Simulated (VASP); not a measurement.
# FeCo (P4/mmm) in VASP: notebook

Runs on FeCo. Level: PBE. Tasks: single point.

Everything below comes from runs of VASP 6.6.1. Logs are shortened: lines on timing, memory, paths and dates and some standing lists are left out, and cuts for length are marked.

**1. The cell of the first run**

Symmetry: P4/mmm, No. 123, tetragonal system. Conventional cell: a = 2.816 Å, b = 2.816 Å, c = 2.862 Å, α = 90.00°, β = 90.00°, γ = 90.00°. Within 3.2 Å of Fe (site symmetry 4/mmm) lie 8 Co at 2.45 Å and 6 Fe at 2.82 to 2.86 Å. Within 3.2 Å of Co (site symmetry 4/mmm) lie 8 Fe at 2.45 Å and 6 Co at 2.82 to 2.86 Å.

**2. Single point, PBE, collinear spin, ferromagnetic start (biaxial strain in the a-b plane: -1.0 %)**

File INCAR:

```
PREC = Accurate ; ENCUT = 600
EDIFF = 1E-6 ; ISMEAR = 0
SIGMA = 0.1 ; LREAL = False
LASPH = True ; NELM = 200
ALGO = Normal ; ISIF = 2
LWAVE = False ; LCHARG = False
ISPIN = 2 ; MAGMOM = 3.09 2.02
LORBIT = 11 ; LMAXMIX = 4
GGA = PE ; NBANDS = 20
GGA_COMPAT = False
```

File KPOINTS:

```
regular mesh
0
Gamma
  14 14 14
```

File POSCAR:

```
FeCo
1.0
    2.8164607739      0.0000000000      0.0000000000
    0.0000000000      2.8164607739      0.0000000000
    0.0000000000      0.0000000000      2.8619793319
Fe Co
1 1
Direct
    0.0000000000      0.0000000000      0.0000000000
    0.5000000000      0.5000000000      0.5000000000
```

Potentials or basis: VASP PAW PBE potentials, release 64 (Fe, Co).

The run is started by

```
$ cat potpaw_PBE.64/Fe/POTCAR potpaw_PBE.64/Co/POTCAR > POTCAR
$ mpirun -np 1 vasp_std > vasp.out
```

OUTCAR:

```text
PREC = Accurate
   ENCUT = 600
   EDIFF = 1E-6
   ISMEAR = 0
   LREAL = False
   LASPH = True
   NELM = 200
   ISIF = 2
   ISPIN = 2
   LORBIT = 11
   GGA = PE

 ion  position               nearest neighbor table
   1  0.000  0.000  0.000-   2 2.45   2 2.45   2 2.45   2 2.45   2 2.45   2 2.45   2 2.45   2 2.45

   2  0.500  0.500  0.500-   1 2.45   1 2.45   1 2.45   1 2.45   1 2.45   1 2.45   1 2.45   1 2.45

  LATTYP: Found a simple tetragonal cell.
 ALAT       =     2.8164607739
 C/A-ratio  =     1.0161616162

  Lattice vectors:

 A1 = (   2.8164607739,   0.0000000000,   0.0000000000)
 A2 = (   0.0000000000,   2.8164607739,   0.0000000000)
 A3 = (   0.0000000000,   0.0000000000,   2.8619793319)

Analysis of symmetry for initial positions (statically):
=====================================================================
 Subroutine PRICEL returns:
 Original cell was already a primitive cell.

 Routine SETGRP: Setting up the symmetry group for a
 simple tetragonal supercell.

 Subroutine GETGRP returns: Found 16 space group operations
 (whereof 16 operations were pure point group operations)
 out of a pool of 16 trial point group operations.

The static configuration has the point symmetry D_4h.

Analysis of symmetry for dynamics (positions and initial velocities):
=====================================================================
 Subroutine PRICEL returns:
 Original cell was already a primitive cell.

 Routine SETGRP: Setting up the symmetry group for a
 simple tetragonal supercell.

 Subroutine GETGRP returns: Found 16 space group operations
 (whereof 16 operations were pure point group operations)
 out of a pool of 16 trial point group operations.

The dynamic configuration has the point symmetry D_4h.

Analysis of structural, dynamic, and magnetic symmetry:
=====================================================================
 Subroutine PRICEL returns:
 Original cell was already a primitive cell.

 Routine SETGRP: Setting up the symmetry group for a
 simple tetragonal supercell.

 Subroutine GETGRP returns: Found 16 space group operations
 (whereof 16 operations were pure point group operations)
 out of a pool of 16 trial point group operations.

The overall configuration has the point symmetry D_4h.

 Subroutine INISYM returns: Found 16 space group operations
 (whereof 16 operations are pure point group operations),
 and found     1 'primitive' translations

----------------------------------------------------------------------------------------

                                     Primitive cell

  volume of cell :      22.7025

  direct lattice vectors                    reciprocal lattice vectors
     2.816460774  0.000000000  0.000000000     0.355055540  0.000000000  0.000000000
     0.000000000  2.816460774  0.000000000     0.000000000  0.355055540  0.000000000
     0.000000000  0.000000000  2.861979332     0.000000000  0.000000000  0.349408533

  length of vectors
     2.816460774  2.816460774  2.861979332     0.355055540  0.355055540  0.349408533

  position of ions in fractional coordinates (direct lattice)
     0.000000000  0.000000000  0.000000000
     0.500000000  0.500000000  0.500000000

  ion indices of the primitive-cell ions
   primitive index   ion index
                 1           1
                 2           2

----------------------------------------------------------------------------------------

 KPOINTS: regular mesh

Automatic generation of k-mesh.
 Grid dimensions read from file:
 generate k-points for:   14   14   14

 Generating k-lattice:

  Cartesian coordinates                     Fractional coordinates (reciprocal lattice)
     0.025361110  0.000000000  0.000000000     0.071428571  0.000000000  0.000000000
     0.000000000  0.025361110  0.000000000     0.000000000  0.071428571  0.000000000
     0.000000000  0.000000000  0.024957752     0.000000000  0.000000000  0.071428571

  Length of vectors
     0.025361110  0.025361110  0.024957752

  Shift w.r.t. Gamma in fractional coordinates (k-lattice)
     0.000000000  0.000000000  0.000000000

 Subroutine IBZKPT returns following result:
 ===========================================

 Found    288 irreducible k-points:

 Following reciprocal coordinates:
            Coordinates               Weight
  0.000000  0.000000  0.000000      1.000000
  0.071429  0.000000  0.000000      4.000000
  0.142857  0.000000  0.000000      4.000000
  0.214286  0.000000  0.000000      4.000000
  0.285714  0.000000  0.000000      4.000000
  0.357143  0.000000  0.000000      4.000000
[... 16 lines left out ...]
  0.285714  0.214286  0.000000      8.000000
  0.357143  0.214286  0.000000      8.000000
 [... further k-points ...]
   k-points           NKPTS =    288   k-points in BZ     NKDIM =    288   number of bands    NBANDS=     20
   number of dos      NEDOS =    301   number of ions     NIONS =      2
   total plane-waves  NPLWV =  13824
   dimension x,y,z NGX =    24 NGY =   24 NGZ =   24
   dimension x,y,z NGXF=    48 NGYF=   48 NGZF=   48
   ions per type =               1   1
   NGX,Y,Z   is equivalent  to a cutoff of  14.17, 14.17, 13.94 a.u.
   NGXF,Y,Z  is equivalent  to a cutoff of  28.33, 28.33, 27.88 a.u.
 SYSTEM =  unknown system
   PREC   = accura    normal or accurate (medium, high low for compatibility)
   ISTART =      0    job   : 0-new  1-cont  2-samecut
   ICHARG =      2    charge: 1-file 2-atom 10-const
   ISPIN  =      2    spin polarized calculation?
   LNONCOLLINEAR =      F non collinear calculations
   LSORBIT =      F    spin-orbit coupling
   LASPH  =      T    aspherical Exc in radial PAW
   ENCUT  =  600.0 eV  44.10 Ry    6.64 a.u.   5.63  5.63  5.72*2*pi/ulx,y,z
   NELM   =    200;   NELMIN=  2; NELMDL= -5     # of ELM steps
   EDIFF  = 0.1E-05   stopping-criterion for ELM
   LREAL  =      F    real-space projection
   EDIFFG = 0.1E-04   stopping-criterion for IOM
   NSW    =      0    number of steps for IOM
   IBRION =     -1    ionic relax: 0-MD 1-quasi-New 2-CG
   NFREE  =      0    steps in history (QN), initial steepest desc. (CG)
   ISIF   =      2    stress and relaxation
   ISYM   =      2    0-nonsym 1-usesym 2-fastsym
   POTIM  = 0.5000    time-step for ionic-motion
   TEBEG  =    0.0;   TEEND  =   0.0 temperature during run
   PSTRESS=    0.0 pullay stress
   NELECT =      17.0000    total number of electrons
   NUPDOWN=      -1.0000    fix difference up-down
   EMIN   =  10.00;   EMAX   =-10.00  energy-range for DOS
   EFERMI =   0.00;   METHOD = LEGACY
   ISMEAR =     0;   SIGMA  =   0.10  broadening in eV -4-tet -1-fermi 0-gaus
   EFERMI_NEDOS =   21; number of points for ismear=-14 and -15
   IALGO  =     38    algorithm
   IMIX   =      4    mixing-type and parameters
     AMIX     =   0.40;   BMIX     =  1.00
     AMIX_MAG =   1.60;   BMIX_MAG =  1.00
  volume/ion in A,a.u.               =      11.35        76.60
  Fermi-wavevector in a.u.,A,eV,Ry     =   1.486620  2.809304 30.069388  2.210038
  Thomas-Fermi vector in A             =   2.599883
   LORBIT       =     11    0 simple, 1 ext, 2 COOP (PROOUT), +10 PAW based schemes
   GGA     = PE    functional components
   LHFCALC =     F    Hartree Fock is set to
   AEXX    =    0.0000 exact exchange contribution
   IVDW    =     0    specifies the selected vdW correction
   LEPSILON=     F    determine dielectric tensor
   LRPA    =     F    only Hartree local field effects (RPA)
 spin polarized calculation
 Gauss-broadening in eV      SIGMA  =   0.10
  energy-cutoff  :      600.00
  volume of cell :       22.70
 maximum number of plane-waves:       774
 NGX is ok and might be reduce to    24

 number of electron      17.0000002 magnetization       4.5179624

 Free energy of the ion-electron system (eV)
  ---------------------------------------------------
  ext. energy  EPLUGINS =         0.00000000
  ---------------------------------------------------
  free energy    TOTEN  =       -15.40401432 eV

  energy without entropy =      -15.39698982  energy(sigma->0) =      -15.40050207

 E-fermi :   8.2616     XC(G=0): -13.1266

 val. band max:        8.2615193237   @ k =   0.3571   0.0714   0.0000
 cond. band min:       8.2624456037   @ k =   0.4286   0.0714   0.2143
 fundamental gap:      0.0009262800
 Fermi energy:         8.2615989109

 spin component 1

 k-point     1 :       0.0000    0.0000    0.0000
  band No.  band energies     occupation
      1      -0.8466      1.00000
      2       2.7631      1.00000
      3       2.8034      1.00000
      4       5.1001      1.00000
      5       5.1001      1.00000
      6       5.1806      1.00000
[... 12 lines left out ...]
     19      32.9887      0.00000
     20      32.9887      0.00000

 k-point     2 :       0.0714    0.0000    0.0000
  band No.  band energies     occupation
      1      -0.7405      1.00000
      2       2.8071      1.00000
      3       2.8471      1.00000
      4       5.0984      1.00000
      5       5.1275      1.00000
      6       5.1787      1.00000
[... 12 lines left out ...]
     19      32.5182      0.00000
     20      32.8997      0.00000

 k-point     3 :       0.1429    0.0000    0.0000
  band No.  band energies     occupation
      1      -0.4267      1.00000
      2       2.9355      1.00000
      3       2.9705      1.00000
      4       5.0965      1.00000
      5       5.1762      1.00000
      6       5.2086      1.00000
[... 12 lines left out ...]
     19      31.9785      0.00000
     20      32.4476      0.00000

 k-point     4 :       0.2143    0.0000    0.0000
  band No.  band energies     occupation
      1       0.0798      1.00000
      2       3.1315      1.00000
      3       3.1556      1.00000
      4       5.1037      1.00000
      5       5.1821      1.00000
      6       5.3398      1.00000
[... 429 lines left out ...]
 k-point    23 :       0.2857    0.2143    0.0000
  band No.  band energies     occupation
      1       1.4713      1.00000
      2       3.3779      1.00000
      3       3.8841      1.00000
      4       4.5897      1.00000
      5       5.0344      1.00000
      6       5.4496      1.00000
[... 12 lines left out ...]
     19      30.4998      0.00000
     20      32.5366      0.00000

 k-point    24 :       0.3571    0.2143    0.0000
  band No.  band energies     occupation
      1       2.0730      1.00000
      2       3.3826      1.00000
      3       4.1805      1.00000
      4       4.5578      1.00000
      5       5.0215      1.00000
      6       5.1385      1.00000
[... 12 lines left out ...]
     19      31.4382      0.00000
     20      33.3814      0.00000

 [... further k-points ...]

 spin component 2

 k-point     1 :       0.0000    0.0000    0.0000
  band No.  band energies     occupation
      1      -0.6868      1.00000
      2       4.6505      1.00000
      3       4.6857      1.00000
      4       7.0165      1.00000
      5       7.0165      1.00000
      6       7.1205      1.00000
[... 12 lines left out ...]
     19      32.7667      0.00000
     20      32.7667      0.00000

 k-point     2 :       0.0714    0.0000    0.0000
  band No.  band energies     occupation
      1      -0.5803      1.00000
      2       4.6971      1.00000
      3       4.7259      1.00000
      4       7.0091      1.00000
      5       7.0445      1.00000
      6       7.1130      1.00000
[... 12 lines left out ...]
     19      32.3322      0.00000
     20      32.7194      0.00000

 k-point     3 :       0.1429    0.0000    0.0000
  band No.  band energies     occupation
      1      -0.2645      1.00000
      2       4.8016      1.00000
      3       4.8650      1.00000
      4       6.9909      1.00000
      5       7.0941      1.00000
      6       7.1268      1.00000
[... 12 lines left out ...]
     19      31.9830      0.00000
     20      32.4352      0.00000

 k-point     4 :       0.2143    0.0000    0.0000
  band No.  band energies     occupation
      1       0.2487      1.00000
      2       4.9037      1.00000
      3       5.1096      1.00000
      4       6.9718      1.00000
      5       7.0739      1.00000
      6       7.2573      1.00000
[... 429 lines left out ...]
 k-point    23 :       0.2857    0.2143    0.0000
  band No.  band energies     occupation
      1       1.7328      1.00000
      2       5.1186      1.00000
      3       5.6826      1.00000
      4       6.4245      1.00000
      5       6.8068      1.00000
      6       7.2157      1.00000
[... 12 lines left out ...]
     19      30.8580      0.00000
     20      33.0217      0.00000

 k-point    24 :       0.3571    0.2143    0.0000
  band No.  band energies     occupation
      1       2.4561      1.00000
      2       4.9095      1.00000
      3       5.9882      1.00000
      4       6.3751      1.00000
      5       6.7604      1.00000
      6       6.9359      1.00000
[... 12 lines left out ...]
     19      31.7952      0.00000
     20      33.8316      0.00000

 [... further k-points ...]

------------------------ aborting loop because EDIFF is reached ----------------------------------------

  FORCE on cell =-STRESS in cart. coord.  units (eV):
  Direction    XX          YY          ZZ          XY          YZ          ZX
  --------------------------------------------------------------------------------------
  -------------------------------------------------------------------------------------
  Total        0.4190604      0.4190604      0.1524238      0.0000000      0.0000000     -0.0000000
  in kB       29.5742196     29.5742196     10.7569559      0.0000000      0.0000000     -0.0000000
  external PRESSURE =      23.3017983 kB  Pullay stress =       0.0000000 kB

 VOLUME and BASIS-vectors are now :
 -----------------------------------------------------------------------------
  energy-cutoff  :      600.00
  volume of cell :       22.70
      direct lattice vectors                 reciprocal lattice vectors
     2.816460774  0.000000000  0.000000000     0.355055540  0.000000000  0.000000000
     0.000000000  2.816460774  0.000000000     0.000000000  0.355055540  0.000000000
     0.000000000  0.000000000  2.861979332     0.000000000  0.000000000  0.349408533

 POSITION                                       TOTAL-FORCE (eV/Angst)
 -----------------------------------------------------------------------------------
      0.00000      0.00000      0.00000         0.000000      0.000000      0.000000
      1.40823      1.40823      1.43099         0.000000      0.000000      0.000000
 -----------------------------------------------------------------------------------
    total drift:                                0.000000      0.000000     -0.000000

  FREE ENERGIE OF THE ION-ELECTRON SYSTEM (eV)
  ---------------------------------------------------
  free  energy   TOTEN  =       -15.4040143193 eV

  energy  without entropy=      -15.3969898218  energy(sigma->0) =      -15.40050207

 total charge

# of ion       s       p       d       tot
------------------------------------------
    1        0.478   0.539   6.162   7.179
    2        0.489   0.523   7.248   8.260
--------------------------------------------------
tot          0.967   1.062  13.410  15.439

 magnetization (x)

# of ion       s       p       d       tot
------------------------------------------
    1        0.001  -0.043   2.811   2.770
    2       -0.011  -0.052   1.824   1.761
--------------------------------------------------
tot         -0.010  -0.095   4.635   4.531
```

It took 5.5 min on 1 thread of Oxide Virtual Turin-like, shared host; peak memory 0.32 GiB.

Results:

- Free energy: -15.4040 eV
- Pressure: 2.3 GPa
- Net moment: 4.52 μB per cell
- Site moments: Fe +2.77; Co +1.76 μB
- Valence electrons inside the program's atomic spheres: Fe 7.18; Co 8.26

Levels at points of the mesh, in eV from the Fermi level:
Spin up:
```tsv
k point	band 9	band 10	band 11	band 12	band 13	band 14
(0.00, 0.00, 0.00)	-0.92	-0.89	-0.89	8.77	9.39	9.39
(0.50, 0.00, 0.00)	-2.09	-2.00	-0.83	-0.53	15.81	15.99
(0.50, 0.50, 0.00)	-0.64	-0.64	-0.07	-0.07	6.29	6.50
(0.00, 0.00, 0.50)	-2.08	-1.96	-1.00	-0.71	16.19	16.19
(0.50, 0.00, 0.50)	-0.66	-0.65	-0.21	-0.20	6.13	6.32
(0.50, 0.50, 0.50)	-1.75	-1.68	7.66	7.66	7.75	7.75
```
Spin down:
| k point | band 3 | band 4 | band 5 | band 6 | band 7 | band 8 | band 9 | band 10 |
| --- | --- | --- | --- | --- | --- | --- | --- | --- |
| (0.00, 0.00, 0.00) | -3.58 | -1.25 | -1.25 | -1.14 | 0.73 | 0.85 | 1.51 | 1.52 |
| (0.50, 0.00, 0.00) | -1.70 | -1.23 | -1.18 | -1.14 | -0.42 | -0.40 | -0.29 | 0.64 |
| (0.50, 0.50, 0.00) | -2.44 | -2.44 | 0.03 | 0.03 | 0.57 | 0.61 | 0.86 | 1.49 |
| (0.00, 0.00, 0.50) | -1.74 | -1.24 | -1.14 | -1.14 | -0.38 | -0.28 | -0.28 | 0.69 |
| (0.50, 0.00, 0.50) | -2.32 | -2.31 | -0.11 | -0.11 | 0.44 | 0.59 | 0.73 | 1.46 |
| (0.50, 0.50, 0.50) | -2.67 | -2.32 | -2.27 | -2.27 | 0.59 | 0.64 | 1.49 | 1.53 |

Caveat: the cell differs from its parent crystal (biaxial strain in the a-b plane: -1.0 %).

**3. Single point, PBE, collinear spin, ferromagnetic start (biaxial strain in the a-b plane: -1.0 %, then relaxed in part)**

File INCAR:

```
  ALGO = Normal
  EDIFF = 1E-6
  ENCUT = 600
  GGA = PE
  GGA_COMPAT = False
  ISIF = 2
  ISMEAR = 0
  ISPIN = 2
  LASPH = True
  LCHARG = True
  LELF = True
  LMAXMIX = 4
  LORBIT = 11
  LREAL = False
  LVHAR = True
  LWAVE = False
  MAGMOM = 3.09 2.02
  NBANDS = 20
  NELM = 200
  PREC = Accurate
  SIGMA = 0.1
```

File KPOINTS:

```
k-points
0
Gamma
  14 14 14
```

POSCAR: that of step 2 with these lines changed.

```diff
@@ -4,3 +4,3 @@
     0.0000000000      2.8164607739      0.0000000000
-    0.0000000000      0.0000000000      2.8619793319
+    0.0000000000      0.0000000000      2.8797465604
 Fe Co
```

Potentials or basis: VASP PAW PBE potentials, release 64 (Fe, Co).

The run is started by

```
$ cat potpaw_PBE.64/Fe/POTCAR potpaw_PBE.64/Co/POTCAR > POTCAR
$ mpirun -np 1 vasp_std > vasp.out
```

Run time: 5.6 min. Hardware: 1 thread of Oxide Virtual Turin-like, shared host; peak memory 0.32 GiB.

It converged, with:

| Quantity | Value |
| --- | --- |
| Free energy | -15.4043 eV |
| Pressure | 1.1 GPa |
| Net moment | 4.52 μB per cell |
| Site moments | Fe +2.77; Co +1.76 μB |
| Valence electrons inside the program's atomic spheres | Fe 7.17; Co 8.25 |

Stress tensor (GPa, compression positive):
```
 1.93  0.00  0.00
 0.00  1.93  0.00
 0.00  0.00 -0.55
```

Levels at points of the mesh, in eV from the Fermi level:
Spin up:
| k point | band 7 | band 8 | band 9 | band 10 | band 11 | band 12 | band 13 | band 14 | band 15 | band 16 |
| --- | --- | --- | --- | --- | --- | --- | --- | --- | --- | --- |
| (0.00, 0.00, 0.00) | -2.07 | -1.98 | -0.93 | -0.90 | -0.90 | 8.57 | 9.43 | 9.43 | 14.48 | 14.99 |
| (0.50, 0.00, 0.00) | -2.68 | -2.58 | -2.10 | -1.99 | -0.82 | -0.53 | 15.61 | 15.79 | 16.38 | 16.52 |
| (0.50, 0.50, 0.00) | -1.80 | -1.71 | -0.65 | -0.65 | -0.03 | -0.03 | 6.28 | 6.49 | 17.44 | 17.44 |
| (0.00, 0.00, 0.50) | -2.57 | -2.57 | -2.08 | -1.95 | -1.06 | -0.77 | 16.14 | 16.14 | 16.32 | 16.32 |
| (0.50, 0.00, 0.50) | -1.93 | -1.75 | -0.68 | -0.66 | -0.22 | -0.21 | 6.05 | 6.24 | 17.93 | 17.94 |
| (0.50, 0.50, 0.50) | -1.96 | -1.87 | -1.77 | -1.68 | 7.61 | 7.61 | 7.70 | 7.70 | 7.76 | 7.83 |
Spin down:
```
           k point  band 4  band 5  band 6  band 7  band 8  band 9
(0.00, 0.00, 0.00)   -1.24   -1.24   -1.10    0.71    0.87    1.50
(0.50, 0.00, 0.00)   -1.25   -1.16   -1.12   -0.42   -0.42   -0.27
(0.50, 0.50, 0.00)   -2.45    0.06    0.06    0.60    0.62    0.89
(0.00, 0.00, 0.50)   -1.24   -1.12   -1.12   -0.36   -0.26   -0.26
(0.50, 0.00, 0.50)   -2.27   -0.13   -0.13    0.41    0.59    0.71
(0.50, 0.50, 0.50)   -2.31   -2.25   -2.25    0.58    0.65    1.48
```

Caveat: the cell differs from its parent crystal (biaxial strain in the a-b plane: -1.0 %, then relaxed in part).
